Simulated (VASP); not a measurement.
Wanted: the native input for a VASP 6.6.1 run.

```yaml
Task: single point
Functional: PBEsol
Potentials_or_basis: VASP PAW PBE potentials, release 64 (Ga_d, Sb)
Cutoff: 520 eV
k_mesh: 18 × 18 × 18
Occupations: gaussian, width 0.15 eV
Spin: no spin polarisation
Dipole_correction: no
Further_INCAR_settings: ALGO = Fast; EDIFF = 1e-07; NBANDS = 16
```

The structure of GaSb lies in POSCAR:

```
GaSb
1.0
    0.0000000000      3.3993706835      3.0556140975
    3.0556140975      0.0000000000      3.0556140975
    3.0556140975      3.3993706835      0.0000000000
Ga Sb
1 1
Direct
    0.0000000000      0.0000000000      0.0000000000
    0.7500000000      0.7500000000      0.7500000000
```

This cell differs from its parent crystal: strain +0.1125 x Voigt [0, 1, 0, 0, 0, 0].

One way to write it, as run:

INCAR

```
PREC = Accurate ; ENCUT = 520
EDIFF = 1E-7 ; ISMEAR = 0
SIGMA = 0.15 ; LREAL = False
LASPH = True ; NELM = 60
ALGO = Fast ; ISIF = 2
LWAVE = False ; LCHARG = True
GGA = PS ; LELF = True
LVHAR = True ; NBANDS = 16
```

KPOINTS

```
Automatic mesh
0
Gamma
  18 18 18
```

Potentials or basis: VASP PAW PBE potentials, release 64 (Ga_d, Sb).

Command:

```console
$ cat potpaw_PBE.64/Ga_d/POTCAR potpaw_PBE.64/Sb/POTCAR > POTCAR
$ mpirun -np 1 vasp_std > vasp.out
```

Results of the run:

```
Pressure               : -4.2 GPa
Band gap on the k mesh : zero (bands 9 and 10 overlap by 0.18 eV)
```

Caveat: the cell differs from its parent crystal (strain +0.1125 x Voigt [0, 1, 0, 0, 0, 0]); the cell stands under tension; semilocal functionals underestimate gaps, and a narrow one can read as zero; the PAW data sets were made with another functional, which shifts forces and pressure a little; spin-orbit coupling is left out, which moves the levels of the heavy elements.

Run time: 15 min on 1 thread of Oxide Virtual Turin-like Processor, on a shared host, peak memory 0.57 GiB.
